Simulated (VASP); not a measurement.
The system is Pr2F.

```xyz
3
Lattice="4.8572 0.0000 0.0000 -2.4286 4.2065 0.0000 0.0000 0.0000 3.3890" Properties=species:S:1:pos:R:3 pbc="T T T"
Pr    0.0000    2.8043    1.6945
Pr    2.4286    1.4022    1.6945
F     0.0000    0.0000    1.6945
```

The cell was generated, and may not be a known phase.

| Quantity | Value |
| --- | --- |
| Program | VASP 6.6.1 |
| Task | relaxation of cell and atoms |
| Functional | PBE |
| Potentials or basis | VASP PAW PBE potentials, release 64 (Pr_3, F), 4f in core |
| Cutoff | 600 eV |
| k mesh | 6 × 6 × 6 |
| Occupations | gaussian, width 0.1 eV |
| Spin | no spin polarisation |

At the start: pressure 6.4 GPa; volume 23.08 Å³/atom.

**Question.** Where does the relaxation end?

**Answer.** Over 5 steps the energy falls by 84.8 meV/atom and the volume is 26.38 Å³/atom (+14.3 %); space group P6/mmm (No. 191, to 0.1 Å) before and after.

The path:
| step | energy change (eV) | largest force (eV/Å) | pressure (GPa) | volume (Å³) |
| --- | --- | --- | --- | --- |
| 1 | 0.0000 | 0.0000 | 6.44 | 69.24 |
| 2 | -0.2515 | 0.0000 | 0.05 | 78.87 |
| 3 | -0.2525 | 0.0000 | -0.38 | 79.86 |
| 4 | -0.2526 | 0.0000 | -0.28 | 79.62 |
| 5 | -0.2543 | 0.0000 | -0.05 | 79.15 |

Final structure:
```
Pr F
1.0
     5.20038    0.00000    0.00000
    -2.60019    4.50366    0.00000
     0.00000    0.00000    3.37945
Pr F
2 1
Direct
  0.33333 0.66667 0.50000
  0.66667 0.33333 0.50000
  0.00000 0.00000 0.50000
```

Caveat: the run has no spin polarisation.

Cost: the PBE cell relaxation behind this (3 atoms in its input) took 1.7 min on one MPI rank of AMD EPYC 9R45 (Zen 5). The command was `mpirun -np 1 vasp_std > vasp.out`. The host was shared with other jobs, which can slow a run.
